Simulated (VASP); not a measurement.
A run of VASP 6.6.1 is set up as follows.

The input INCAR:

```
ALGO     = Normal         # electronic algorithm
DIPOL    = 0.5 0.5 0.361
EDIFF    = 1E-6           # SCF threshold, eV
EDIFFG   = -0.025         # ionic threshold
ENCUT    = 520            # plane-wave cutoff, eV
IBRION   = 2              # ionic algorithm
IDIPOL   = 3            
ISIF     = 2              # what is computed and relaxed
ISMEAR   = 0              # smearing method
LASPH    = T              # aspherical terms in the spheres
LCHARG   = F              # write CHGCAR
LDIPOL   = T            
LREAL    = F              # projectors in reciprocal space
LWAVE    = F              # write WAVECAR
NELM     = 60             # most SCF steps
NSW      = 36             # ionic steps
PREC     = Accurate       # precision mode
SIGMA    = 0.05           # smearing width, eV
```

Contents of KPOINTS:

```
k-points
0
Gamma
  6 6 1
```

POSCAR

```
ZnCd2Te2
1.0
    4.5325544674      0.0000000000      0.0000000000
   -2.2662772337      3.9253073128      0.0000000000
    0.0000000000      0.0000000000     19.8672286441
Te Cd Zn
2 2 1
Selective dynamics
Direct
    0.0000000000      0.0000000000      0.2013365866  F F F
    0.3333333333      0.6666666667      0.3964595968  F F F
    0.3333333333      0.6666666667      0.2479059306  F F F
    0.6666666667      0.3333333333      0.4211573136  F F F
    0.8888888889      0.7777777778      0.5367561571  F F T
```

Potentials or basis: VASP PAW LDA potentials, release 64 (Te, Cd, Zn).

Command:

```sh
$ cat potpaw_LDA.64/Te/POTCAR potpaw_LDA.64/Cd/POTCAR potpaw_LDA.64/Zn/POTCAR > POTCAR
$ mpirun -np 1 vasp_std > vasp.out
```

What does it give for the band gap on the k mesh?

Zero (bands 24 and 25 overlap by 0.01 eV).

Final structure:
```
CELL_PARAMETERS angstrom
4.53255 0.00000 0.00000
-2.26628 3.92531 0.00000
0.00000 0.00000 19.86723
ATOMIC_POSITIONS crystal
Te 0.00000 0.00000 0.20134
Te 0.33333 0.66667 0.39646
Cd 0.33333 0.66667 0.24791
Cd 0.66667 0.33333 0.42116
Zn 0.88889 0.77778 0.53676
```

Caveat: the relaxation stopped at its first step, so nothing moved; spin-orbit coupling is left out, which moves the levels of the heavy elements.

Time and hardware: the LDA relaxation behind this (5 atoms in its input) took 3.5 min of wall time on one MPI rank of Intel Xeon Platinum 8559C (Emerald Rapids). The host was shared, so the time is rough.
